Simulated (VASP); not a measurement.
Here is a VASP 6.6.1 calculation.

Contents of INCAR:

```
PREC = Accurate
ENCUT = 520
EDIFF = 1E-6
ISMEAR = -1
SIGMA = 0.1
LREAL = F
LASPH = T
NELM = 80
ALGO = Normal
ISIF = 2
LWAVE = F
LCHARG = F
GGA = B5
ALDAX = 1.0
AGGAX = 1.0
AGGAC = 1.0
ALDAC = 0.0
NBANDS = 32
```

KPOINTS

```
Automatic mesh
0
Gamma
  13 13 4
```

File POSCAR:

```
Zr
1.0
    3.1160464956      0.0000000000      0.0000000000
   -1.5580232478      2.6985754246      0.0000000000
    0.0000000000      0.0000000000     10.1311231099
Zr
4
Direct
    0.0000000000      1.0000000000      0.0000000000
    0.0000000000      1.0000000000      0.5000000000
    0.3333333333      0.6666666667      0.2500000000
    0.6666666667      0.3333333333      0.7500000000
```

Potentials or basis: VASP PAW PBE potentials, release 64 (Zr_sv).

Launch:

```console
$ cat potpaw_PBE.64/Zr_sv/POTCAR > POTCAR
$ mpirun -np 1 vasp_std > vasp.out
```

**Question.** What does it give for the pressure?

**Answer.** 13.8 GPa.

**Question.** Estimate the band gap on the k mesh.

**Answer.** Zero (bands 24 and 25 overlap by 1.33 eV).

Stress tensor (GPa, compression positive):
```
13.44  0.00  0.00
 0.00 13.44  0.00
 0.00  0.00 14.56
```

Caveat: the cell stands under pressure; the PAW data sets were made with another functional, which shifts forces and pressure a little.

Cost: a run of the BLYP single point behind this (4 atoms in its input) took 67 s on one MPI rank of Intel Xeon 6975P-C (Granite Rapids). The host was shared with other jobs, which can slow a run.
